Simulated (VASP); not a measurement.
# Ti (P6_3/mmc) in VASP: relaxation of shape and atoms at fixed volume with PBEsol

Aim: the relaxation of shape and atoms at fixed volume of Ti with PBEsol.

All numbers are computed with VASP 6.6.1; they aren't measurements. Logs are shortened: lines on timing, memory, paths and dates and some standing lists are left out, and cuts for length are marked.

## (1) The cell of the first run

The structure is hexagonal, space group P6_3/mmc (No. 194). The conventional cell has a = 2.950 Å, b = 2.950 Å, c = 4.680 Å, α = 90.00°, β = 90.00°, γ = 120.00°. Ti (site symmetry -6m2) has 12 Ti at 2.89 to 2.95 Å within 3.8 Å.

## (2) Relaxation of shape and atoms at fixed volume, PBEsol

INCAR

```
SYSTEM = Ti
PREC     = Accurate       ! precision mode
ENCUT    = 500            ! plane-wave cutoff, eV
EDIFF    = 1E-7           ! SCF threshold, eV
ISMEAR   = -1             ! smearing method
SIGMA    = 0.05           ! smearing width, eV
LREAL    = .FALSE.        ! projectors in reciprocal space
LASPH    = .TRUE.         ! aspherical terms in the spheres
NELM     = 120            ! most SCF steps
ALGO     = Normal         ! electronic algorithm
ISIF     = 4              ! what is computed and relaxed
LWAVE    = .FALSE.        ! write WAVECAR
LCHARG   = .FALSE.        ! write CHGCAR
GGA      = PS             ! functional
IBRION   = 2              ! ionic algorithm
NSW      = 50             ! ionic steps
EDIFFG   = -0.01          ! ionic threshold
GGA_COMPAT= .FALSE.      
NELMIN   = 4
```

KPOINTS

```
regular mesh
0
G
  11 11 6
  0 0 0
```

POSCAR

```
Ti
1.0
    2.9500000000      0.0000000000      0.0000000000
   -1.4750000000      2.5547749412      0.0000000000
    0.0000000000      0.0000000000      4.6800000000
Ti
2
Direct
    0.3333333333      0.6666666667      0.2500000000
    0.6666666667      0.3333333333      0.7500000000
```

Potentials or basis: VASP PAW PBE potentials, release 64 (Ti_sv).

Launch:

```
cat potpaw_PBE.64/Ti_sv/POTCAR > POTCAR
mpirun -np 1 vasp_std > vasp.out
```

OUTCAR:

```text
SYSTEM = Ti
   PREC = Accurate
   ENCUT = 500
   EDIFF = 1E-7
   ISMEAR = -1
   LREAL = .FALSE.
   LASPH = .TRUE.
   NELM = 120
   ISIF = 4
   GGA = PS
   IBRION = 2
   NSW = 50
   EDIFFG = -0.01
   NELMIN = 4

 ion  position               nearest neighbor table
   1  0.333  0.667  0.250-   2 2.89   2 2.89   2 2.89   2 2.89   2 2.89   2 2.89
   2  0.667  0.333  0.750-   1 2.89   1 2.89   1 2.89   1 2.89   1 2.89   1 2.89

  LATTYP: Found a hexagonal cell.
 ALAT       =     2.9500000000
 C/A-ratio  =     1.5864406780

  Lattice vectors:

 A1 = (   2.9500000000,   0.0000000000,   0.0000000000)
 A2 = (  -1.4750000000,   2.5547749412,   0.0000000000)
 A3 = (   0.0000000000,   0.0000000000,   4.6800000000)

Analysis of symmetry for initial positions (statically):
=====================================================================
 Subroutine PRICEL returns:
 Original cell was already a primitive cell.

 Routine SETGRP: Setting up the symmetry group for a
 hexagonal supercell.

 Subroutine GETGRP returns: Found 24 space group operations
 (whereof 12 operations were pure point group operations)
 out of a pool of 24 trial point group operations.

The static configuration has the point symmetry D_3d.
 The point group associated with its full space group is D_6h.

Analysis of symmetry for dynamics (positions and initial velocities):
=====================================================================
 Subroutine PRICEL returns:
 Original cell was already a primitive cell.

 Routine SETGRP: Setting up the symmetry group for a
 hexagonal supercell.

 Subroutine GETGRP returns: Found 24 space group operations
 (whereof 12 operations were pure point group operations)
 out of a pool of 24 trial point group operations.

The dynamic configuration has the point symmetry D_3d.
 The point group associated with its full space group is D_6h.

 Subroutine INISYM returns: Found 24 space group operations
 (whereof 12 operations are pure point group operations),
 and found     1 'primitive' translations

----------------------------------------------------------------------------------------

                                     Primitive cell

  volume of cell :      35.2712

  direct lattice vectors                    reciprocal lattice vectors
     2.950000000  0.000000000  0.000000000     0.338983051  0.195711956  0.000000000
    -1.475000000  2.554774941  0.000000000     0.000000000  0.391423911  0.000000000
     0.000000000  0.000000000  4.680000000     0.000000000  0.000000000  0.213675214

  length of vectors
     2.950000000  2.950000000  4.680000000     0.391423911  0.391423911  0.213675214

  position of ions in fractional coordinates (direct lattice)
     0.333333333  0.666666667  0.250000000
     0.666666667  0.333333333  0.750000000

  ion indices of the primitive-cell ions
   primitive index   ion index
                 1           1
                 2           2

----------------------------------------------------------------------------------------

 KPOINTS: regular mesh

Automatic generation of k-mesh.
 Grid dimensions read from file:
 generate k-points for:   11   11    6

 Generating k-lattice:

  Cartesian coordinates                     Fractional coordinates (reciprocal lattice)
     0.030816641  0.017791996  0.000000000     0.090909091 -0.000000000  0.000000000
     0.000000000  0.035583992  0.000000000     0.000000000  0.090909091  0.000000000
     0.000000000  0.000000000  0.035612536     0.000000000  0.000000000  0.166666667

  Length of vectors
     0.035583992  0.035583992  0.035612536

  Shift w.r.t. Gamma in fractional coordinates (k-lattice)
     0.000000000  0.000000000  0.000000000

 Subroutine IBZKPT returns following result:
 ===========================================

 Found     64 irreducible k-points:

 Following reciprocal coordinates:
            Coordinates               Weight
  0.000000  0.000000  0.000000      1.000000
  0.090909  0.000000  0.000000      6.000000
  0.181818 -0.000000  0.000000      6.000000
  0.272727  0.000000  0.000000      6.000000
  0.363636  0.000000  0.000000      6.000000
  0.454545  0.000000  0.000000      6.000000
[... 16 lines left out ...]
  0.090909  0.090909  0.166667     12.000000
  0.181818  0.090909  0.166667     24.000000
 [... further k-points ...]
   k-points           NKPTS =     64   k-points in BZ     NKDIM =     64   number of bands    NBANDS=     16
   number of dos      NEDOS =    301   number of ions     NIONS =      2
   total plane-waves  NPLWV =  20736
   dimension x,y,z NGX =    24 NGY =   24 NGZ =   36
   dimension x,y,z NGXF=    48 NGYF=   48 NGZF=   72
   ions per type =               2
   NGX,Y,Z   is equivalent  to a cutoff of  13.53, 13.53, 12.79 a.u.
   NGXF,Y,Z  is equivalent  to a cutoff of  27.05, 27.05, 25.58 a.u.
 SYSTEM =  Ti
   PREC   = accura    normal or accurate (medium, high low for compatibility)
   ISTART =      0    job   : 0-new  1-cont  2-samecut
   ICHARG =      2    charge: 1-file 2-atom 10-const
   ISPIN  =      1    spin polarized calculation?
   LNONCOLLINEAR =      F non collinear calculations
   LSORBIT =      F    spin-orbit coupling
   LASPH  =      T    aspherical Exc in radial PAW
   ENCUT  =  500.0 eV  36.75 Ry    6.06 a.u.   5.38  5.38  8.53*2*pi/ulx,y,z
   NELM   =    120;   NELMIN=  4; NELMDL= -5     # of ELM steps
   EDIFF  = 0.1E-06   stopping-criterion for ELM
   LREAL  =      F    real-space projection
   EDIFFG = -.1E-01   stopping-criterion for IOM
   NSW    =     50    number of steps for IOM
   IBRION =      2    ionic relax: 0-MD 1-quasi-New 2-CG
   NFREE  =      1    steps in history (QN), initial steepest desc. (CG)
   ISIF   =      4    stress and relaxation
   ISYM   =      2    0-nonsym 1-usesym 2-fastsym
   POTIM  = 0.5000    time-step for ionic-motion
   TEBEG  =    0.0;   TEEND  =   0.0 temperature during run
   PSTRESS=    0.0 pullay stress
   NELECT =      24.0000    total number of electrons
   NUPDOWN=      -1.0000    fix difference up-down
   EMIN   =  10.00;   EMAX   =-10.00  energy-range for DOS
   EFERMI =   0.00;   METHOD = LEGACY
   ISMEAR =    -1;   SIGMA  =   0.05  broadening in eV -4-tet -1-fermi 0-gaus
   EFERMI_NEDOS =   21; number of points for ismear=-14 and -15
   IALGO  =     38    algorithm
   IMIX   =      4    mixing-type and parameters
     AMIX     =   0.40;   BMIX     =  1.00
     AMIX_MAG =   1.60;   BMIX_MAG =  1.00
  volume/ion in A,a.u.               =      17.64       119.01
  Fermi-wavevector in a.u.,A,eV,Ry     =   1.439920  2.721055 28.209912  2.073370
  Thomas-Fermi vector in A             =   2.558722
   LORBIT       =      0    0 simple, 1 ext, 2 COOP (PROOUT), +10 PAW based schemes
   GGA     = PS    functional components
   LHFCALC =     F    Hartree Fock is set to
   AEXX    =    0.0000 exact exchange contribution
   IVDW    =     0    specifies the selected vdW correction
   LEPSILON=     F    determine dielectric tensor
   LRPA    =     F    only Hartree local field effects (RPA)
 conjugate gradient relaxation of ions
 non-spin polarized calculation
  energy-cutoff  :      500.00
  volume of cell :       35.27
 maximum number of plane-waves:       929
 NGX is ok and might be reduce to    24

--------------------------------------- Ionic step        1  -------------------------------------------

 number of electron      24.0000002 magnetization

 Free energy of the ion-electron system (eV)
  ---------------------------------------------------
  ext. energy  EPLUGINS =         0.00000000
  ---------------------------------------------------
  free energy    TOTEN  =       -16.64921826 eV

  energy without entropy =      -16.62924736  energy(sigma->0) =      -16.63923281

------------------------ aborting loop because EDIFF is reached ----------------------------------------

  FORCE on cell =-STRESS in cart. coord.  units (eV):
  Direction    XX          YY          ZZ          XY          YZ          ZX
  --------------------------------------------------------------------------------------
  -------------------------------------------------------------------------------------
  Total       -1.2909642     -1.2909642     -1.3598814      0.0000000     -0.0000000      0.0000000
  in kB      -58.6413892    -58.6413892    -61.7719204      0.0000000     -0.0000000      0.0000000
  external PRESSURE =     -59.6848996 kB  Pullay stress =       0.0000000 kB

 VOLUME and BASIS-vectors are now :
 -----------------------------------------------------------------------------
  energy-cutoff  :      500.00
  volume of cell :       35.27
      direct lattice vectors                 reciprocal lattice vectors
     2.950000000  0.000000000  0.000000000     0.338983051  0.195711956  0.000000000
    -1.475000000  2.554774941  0.000000000     0.000000000  0.391423911  0.000000000
     0.000000000  0.000000000  4.680000000     0.000000000  0.000000000  0.213675214
[... 37 lines left out ...]
 POSITION                                       TOTAL-FORCE (eV/Angst)
 -----------------------------------------------------------------------------------
     -0.00000      1.70413      1.16870        -0.000000      0.000000      0.000000
      1.47582      0.85206      3.50611         0.000000     -0.000000      0.000000
 -----------------------------------------------------------------------------------
    total drift:                               -0.000000      0.000000     -0.000000

  FREE ENERGIE OF THE ION-ELECTRON SYSTEM (eV)
  ---------------------------------------------------
  free  energy   TOTEN  =       -16.6492754276 eV

  energy  without entropy=      -16.6292517627  energy(sigma->0) =      -16.63926360

--------------------------------------- Ionic step        3  -------------------------------------------

 number of electron      24.0000004 magnetization

 Free energy of the ion-electron system (eV)
  ---------------------------------------------------
  ext. energy  EPLUGINS =         0.00000000
  ---------------------------------------------------
  free energy    TOTEN  =       -16.64929353 eV

  energy without entropy =      -16.62923567  energy(sigma->0) =      -16.63926460

 E-fermi :   8.0519     XC(G=0): -11.5623

 val. band max:        8.0117711486   @ k =   0.3636   0.2727   0.3333
 cond. band min:       8.0530385213   @ k =   0.0000   0.0000   0.3333
 fundamental gap:      0.0412673728
 Fermi energy:         8.0518978839

 k-point     1 :       0.0000    0.0000    0.0000
  band No.  band energies     occupation
      1     -48.6049      2.00000
      2     -48.4731      2.00000
      3     -25.2811      2.00000
      4     -24.6596      2.00000
      5     -24.6596      2.00000
      6     -24.5950      2.00000
[... 8 lines left out ...]
     15       9.3023      0.00000
     16       9.3023      0.00000
[... 419 lines left out ...]
 k-point    24 :       0.1818    0.0909    0.1667
  band No.  band energies     occupation
      1     -48.5506      2.00000
      2     -48.4637      2.00000
      3     -25.1500      2.00000
      4     -24.8428      2.00000
      5     -24.8144      2.00000
      6     -24.7204      2.00000
[... 8 lines left out ...]
     15       9.1419      0.00000
     16       9.7969      0.00000

 [... further k-points ...]

------------------------ aborting loop because EDIFF is reached ----------------------------------------

  FORCE on cell =-STRESS in cart. coord.  units (eV):
  Direction    XX          YY          ZZ          XY          YZ          ZX
  --------------------------------------------------------------------------------------
  -------------------------------------------------------------------------------------
  Total       -1.3122453     -1.3122453     -1.3181649      0.0000000      0.0000000      0.0000000
  in kB      -59.6080751    -59.6080751    -59.8769694      0.0000000      0.0000000      0.0000000
  external PRESSURE =     -59.6977065 kB  Pullay stress =       0.0000000 kB

 VOLUME and BASIS-vectors are now :
 -----------------------------------------------------------------------------
  energy-cutoff  :      500.00
  volume of cell :       35.27
      direct lattice vectors                 reciprocal lattice vectors
     2.952926330  0.000000000  0.000000000     0.338647121  0.195518006  0.000000000
    -1.476463165  2.557309217  0.000000000     0.000000000  0.391036013  0.000000000
     0.000000000 -0.000000000  4.670728900     0.000000000  0.000000000  0.214099345

 POSITION                                       TOTAL-FORCE (eV/Angst)
 -----------------------------------------------------------------------------------
     -0.00000      1.70487      1.16768        -0.000000     -0.000000      0.000000
      1.47646      0.85244      3.50305         0.000000      0.000000      0.000000
 -----------------------------------------------------------------------------------
    total drift:                               -0.000000      0.000000     -0.000000

  FREE ENERGIE OF THE ION-ELECTRON SYSTEM (eV)
  ---------------------------------------------------
  free  energy   TOTEN  =       -16.6492935319 eV

  energy  without entropy=      -16.6292356741  energy(sigma->0) =      -16.63926460

 reached required accuracy - stopping structural energy minimisation
```

It took 67 s on 1 thread of Intel Xeon 8481C, shared host; peak memory 0.17 GiB.

Results:

| Property | Result |
| --- | --- |
| Free energy | -16.6493 eV |
| Energy gained by relaxing | 0.0 meV/atom |
| Ionic steps | 3 |
| Pressure after relaxing | -6.0 GPa |
| Band gap on the k mesh | zero (bands 12 and 13 overlap by 0.99 eV) |

Final structure:
```
Ti
1.0
     2.95293    0.00000    0.00000
    -1.47646    2.55731    0.00000
     0.00000    0.00000    4.67073
Ti
2
Direct
  0.33333 0.66667 0.25000
  0.66667 0.33333 0.75000
```

Levels at points of the mesh, in eV from the Fermi level:
| k point | band 8 | band 9 | band 10 | band 11 | band 12 | band 13 | band 14 | band 15 | band 16 |
| --- | --- | --- | --- | --- | --- | --- | --- | --- | --- |
| (0.00, 0.00, 0.00) | -32.61 | -6.18 | -2.66 | 0.75 | 0.76 | 0.76 | 0.88 | 1.25 | 1.25 |
| (0.00, 0.00, 0.50) | -32.66 | -4.33 | -4.33 | 0.09 | 0.09 | 0.66 | 0.66 | 0.66 | 0.66 |

Caveat: the PAW data sets were made with another functional, which shifts forces and pressure a little.

The gap in the log of VASP goes by the Fermi energy; the results here count the filled bands.